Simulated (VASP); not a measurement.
# Cd2Te (P6_3/mmc) in VASP: single point with PBE

Aim: the single point of Cd2Te with PBE.

Everything below comes from runs of VASP 6.6.1. Logs are shortened: lines on timing, memory, paths and dates and some standing lists are left out, and cuts for length are marked.

**1. The cell of the first run**

The structure is hexagonal, space group P6_3/mmc (No. 194). The conventional cell has a = 5.309 Å, b = 5.309 Å, c = 6.745 Å, α = 90.00°, β = 90.00°, γ = 120.00°. Cd (site symmetry -6m2) has 5 Te at 3.07 to 3.37 Å and 6 Cd at 3.50 Å within 4.0 Å. Cd (site symmetry -3m) has 8 Cd at 3.37 to 3.50 Å and 6 Te at 3.50 Å within 4.4 Å. Within 4.0 Å of Te (site symmetry -6m2) lie 11 Cd at 3.07 to 3.50 Å.

The cell was generated, and may not be a known phase.

**2. Single point, PBE**

INCAR reads:

```
  ALGO = Normal
  EDIFF = 1E-6
  ENCUT = 500
  GGA = PE
  GGA_COMPAT = False
  ISIF = 2
  ISMEAR = 0
  LASPH = True
  LCHARG = False
  LREAL = False
  LWAVE = False
  NBANDS = 39
  NELM = 120
  PREC = Accurate
  SIGMA = 0.2
```

KPOINTS reads:

```
k-points
0
Gamma
  4 4 3
```

POSCAR reads:

```
Cd2Te
1.0
    5.3092799567      0.0000000000      0.0000000000
   -2.6546399783      4.5979713183      0.0000000000
    0.0000000000      0.0000000000      6.7450489786
Cd Te
4 2
Direct
    0.3333333333      0.6666666667      0.7500000000
    0.6666666667      0.3333333333      0.2500000000
    0.0000000000      0.0000000000      0.0000000000
    0.0000000000      0.0000000000      0.5000000000
    0.3333333333      0.6666666667      0.2500000000
    0.6666666667      0.3333333333      0.7500000000
```

Potentials or basis: VASP PAW PBE potentials, release 64 (Cd, Te).

Command:

```sh
$ cat potpaw_PBE.64/Cd/POTCAR potpaw_PBE.64/Te/POTCAR > POTCAR
$ mpirun -np 1 vasp_std > vasp.out
```

OUTCAR:

```text
EDIFF = 1E-6
   ENCUT = 500
   GGA = PE
   ISIF = 2
   ISMEAR = 0
   LASPH = True
   LREAL = False
   NELM = 120
   PREC = Accurate

 ion  position               nearest neighbor table
   1  0.333  0.667  0.750-   6 3.07   6 3.07   6 3.07   5 3.37   5 3.37   3 3.50   4 3.50   4 3.50
                             3 3.50   4 3.50   3 3.50
   2  0.667  0.333  0.250-   5 3.07   5 3.07   5 3.07   6 3.37   6 3.37   3 3.50   4 3.50   3 3.50
                             4 3.50   3 3.50   4 3.50
   3  0.000  0.000  0.000-   4 3.37   4 3.37   1 3.50   5 3.50   6 3.50   2 3.50   1 3.50   5 3.50
                             2 3.50   6 3.50   2 3.50   6 3.50   1 3.50   5 3.50
   4  0.000  0.000  0.500-   3 3.37   3 3.37   1 3.50   5 3.50   6 3.50   2 3.50   1 3.50   5 3.50
                             2 3.50   6 3.50   2 3.50   6 3.50   1 3.50   5 3.50
   5  0.333  0.667  0.250-   2 3.07   2 3.07   2 3.07   1 3.37   1 3.37   3 3.50   4 3.50   4 3.50
                             3 3.50   4 3.50   3 3.50
   6  0.667  0.333  0.750-   1 3.07   1 3.07   1 3.07   2 3.37   2 3.37   3 3.50   4 3.50   3 3.50
                             4 3.50   3 3.50   4 3.50

  LATTYP: Found a hexagonal cell.
 ALAT       =     5.3092799567
 C/A-ratio  =     1.2704263165

  Lattice vectors:

 A1 = (   5.3092799567,   0.0000000000,   0.0000000000)
 A2 = (  -2.6546399783,   4.5979713183,   0.0000000000)
 A3 = (   0.0000000000,   0.0000000000,   6.7450489786)

Analysis of symmetry for initial positions (statically):
=====================================================================
 Subroutine PRICEL returns:
 Original cell was already a primitive cell.

 Routine SETGRP: Setting up the symmetry group for a
 hexagonal supercell.

 Subroutine GETGRP returns: Found 24 space group operations
 (whereof 12 operations were pure point group operations)
 out of a pool of 24 trial point group operations.

The static configuration has the point symmetry D_3d.
 The point group associated with its full space group is D_6h.

Analysis of symmetry for dynamics (positions and initial velocities):
=====================================================================
 Subroutine PRICEL returns:
 Original cell was already a primitive cell.

 Routine SETGRP: Setting up the symmetry group for a
 hexagonal supercell.

 Subroutine GETGRP returns: Found 24 space group operations
 (whereof 12 operations were pure point group operations)
 out of a pool of 24 trial point group operations.

The dynamic configuration has the point symmetry D_3d.
[... 93 lines left out ...]
   EDIFFG = 0.1E-04   stopping-criterion for IOM
   NSW    =      0    number of steps for IOM
   IBRION =     -1    ionic relax: 0-MD 1-quasi-New 2-CG
   NFREE  =      0    steps in history (QN), initial steepest desc. (CG)
   ISIF   =      2    stress and relaxation
   ISYM   =      2    0-nonsym 1-usesym 2-fastsym
   POTIM  = 0.5000    time-step for ionic-motion
   TEBEG  =    0.0;   TEEND  =   0.0 temperature during run
   PSTRESS=    0.0 pullay stress
   NELECT =      60.0000    total number of electrons
   NUPDOWN=      -1.0000    fix difference up-down
   EMIN   =  10.00;   EMAX   =-10.00  energy-range for DOS
   EFERMI =   0.00;   METHOD = LEGACY
   ISMEAR =     0;   SIGMA  =   0.20  broadening in eV -4-tet -1-fermi 0-gaus
   EFERMI_NEDOS =   21; number of points for ismear=-14 and -15
   IALGO  =     38    algorithm
   IMIX   =      4    mixing-type and parameters
     AMIX     =   0.40;   BMIX     =  1.00
     AMIX_MAG =   1.60;   BMIX_MAG =  1.00
  volume/ion in A,a.u.               =      27.44       185.20
  Fermi-wavevector in a.u.,A,eV,Ry     =   1.169310  2.209675 18.603047  1.367285
  Thomas-Fermi vector in A             =   2.305784
   LORBIT       =      0    0 simple, 1 ext, 2 COOP (PROOUT), +10 PAW based schemes
   GGA     = PE    functional components
   LHFCALC =     F    Hartree Fock is set to
   AEXX    =    0.0000 exact exchange contribution
   IVDW    =     0    specifies the selected vdW correction
   LEPSILON=     F    determine dielectric tensor
   LRPA    =     F    only Hartree local field effects (RPA)
 non-spin polarized calculation
 Gauss-broadening in eV      SIGMA  =   0.20
  energy-cutoff  :      500.00
  volume of cell :      164.66
 maximum number of plane-waves:      4191
 NGX is ok and might be reduce to    40

 number of electron      59.9999985 magnetization

 Free energy of the ion-electron system (eV)
  ---------------------------------------------------
  ext. energy  EPLUGINS =         0.00000000
  ---------------------------------------------------
  free energy    TOTEN  =        -9.36389959 eV

  energy without entropy =       -9.32133346  energy(sigma->0) =       -9.34261652

 E-fermi :   3.6986     XC(G=0):  -9.9272

 val. band max:        3.5365958395   @ k =   0.2500   0.2500   0.3333
 cond. band min:       3.9603629544   @ k =   0.2500  -0.0000   0.3333
 fundamental gap:      0.4237671149
 Fermi energy:         3.6985923927

 k-point     1 :       0.0000    0.0000    0.0000
  band No.  band energies     occupation
      1      -8.1171      2.00000
      2      -7.4953      2.00000
      3      -5.2636      2.00000
      4      -5.2636      2.00000
      5      -5.1588      2.00000
      6      -5.1588      2.00000
[... 325 lines left out ...]
     38       8.9971      0.00000
     39       9.5750      0.00000

------------------------ aborting loop because EDIFF is reached ----------------------------------------

  FORCE on cell =-STRESS in cart. coord.  units (eV):
  Direction    XX          YY          ZZ          XY          YZ          ZX
  --------------------------------------------------------------------------------------
  -------------------------------------------------------------------------------------
  Total       -0.4136657     -0.4136657      0.3385019     -0.0000000      0.0000000      0.0000000
  in kB       -4.0250673     -4.0250673      3.2937049     -0.0000000      0.0000000      0.0000000
  external PRESSURE =      -1.5854766 kB  Pullay stress =       0.0000000 kB

 VOLUME and BASIS-vectors are now :
 -----------------------------------------------------------------------------
  energy-cutoff  :      500.00
  volume of cell :      164.66
      direct lattice vectors                 reciprocal lattice vectors
     5.309279957  0.000000000  0.000000000     0.188349458  0.108743610  0.000000000
    -2.654639978  4.597971318  0.000000000     0.000000000  0.217487220  0.000000000
     0.000000000  0.000000000  6.745048979     0.000000000  0.000000000  0.148256892

 POSITION                                       TOTAL-FORCE (eV/Angst)
 -----------------------------------------------------------------------------------
     -0.00000      3.06531      5.05879         0.000000     -0.000000      0.000000
      2.65464      1.53266      1.68626        -0.000000     -0.000000      0.000000
      0.00000      0.00000      0.00000         0.000000      0.000000      0.000000
      0.00000      0.00000      3.37252         0.000000      0.000000      0.000000
     -0.00000      3.06531      1.68626        -0.000000      0.000000      0.000000
      2.65464      1.53266      5.05879        -0.000000     -0.000000      0.000000
 -----------------------------------------------------------------------------------
    total drift:                               -0.000000      0.000000      0.000000

  FREE ENERGIE OF THE ION-ELECTRON SYSTEM (eV)
  ---------------------------------------------------
  free  energy   TOTEN  =        -9.3638995850 eV

  energy  without entropy=       -9.3213334643  energy(sigma->0) =       -9.34261652
```

Run time: 85 s. Hardware: 1 thread of Intel Xeon 8481C, shared host; peak memory 0.27 GiB.

Results:

```
Free energy            : -9.3639 eV
Pressure               : -0.2 GPa
Band gap on the k mesh : zero (bands 30 and 31 overlap by 0.01 eV)
```

Stress tensor (GPa, compression positive):
```
-0.40  0.00  0.00
 0.00 -0.40  0.00
 0.00  0.00  0.33
```

Caveat: semilocal functionals underestimate gaps, and a narrow one can read as zero; spin-orbit coupling is left out, which moves the levels of the heavy elements.

The gap in the log of VASP goes by the Fermi energy; the results here count the filled bands.